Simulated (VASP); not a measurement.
Write the native input for VASP 6.6.1 that does the following.

```yaml
Task: single point
Functional: PBEsol
Potentials_or_basis: VASP PAW PBE potentials, release 64 (Zr_sv, C)
Cutoff: 600 eV
k_mesh: 16 × 16 × 16
Occupations: fermi-dirac, width 0.05 eV
Spin: no spin polarisation
Dipole_correction: no
Further_INCAR_settings: ALGO = Normal; EDIFF = 1e-06; NBANDS = 15
```

The structure of ZrC (rocksalt type) lies in POSCAR:

```
ZrC
1.0
    0.0000000000      2.3343492039      2.3343492039
    2.3343492039      0.0000000000      2.3343492039
    2.3343492039      2.3343492039      0.0000000000
Zr C
1 1
Direct
    0.0000000000      0.0000000000      0.0000000000
    0.5000000000      0.5000000000      0.5000000000
```

These files were run (other wordings do the same):

INCAR

```
SYSTEM = ZrC
PREC = Accurate
ENCUT = 600
EDIFF = 1E-6
ISMEAR = -1
SIGMA = 0.05
LREAL = .False.
LASPH = .True.
NELM = 120
ALGO = Normal
ISIF = 2
LWAVE = .False.
LCHARG = .True.
GGA = PS
LELF = .True.
LVHAR = .True.
NBANDS = 15
GGA_COMPAT = .False.
```

KPOINTS

```
regular mesh
0
Gamma
  16 16 16
  0 0 0
```

Potentials or basis: VASP PAW PBE potentials, release 64 (Zr_sv, C).

Launch:

```bash
$ cat potpaw_PBE.64/Zr_sv/POTCAR potpaw_PBE.64/C/POTCAR > POTCAR
$ mpirun -np 1 vasp_std > vasp.out
```

Results of the run:

The pressure is 0.3 GPa and the band gap on the k mesh is zero (bands 8 and 9 overlap by 1.33 eV).

Caveat: the PAW data sets were made with another functional, which shifts forces and pressure a little.

It took 2 min on 1 thread of Intel Xeon 8259CL, on a shared host, peak memory 0.21 GiB.
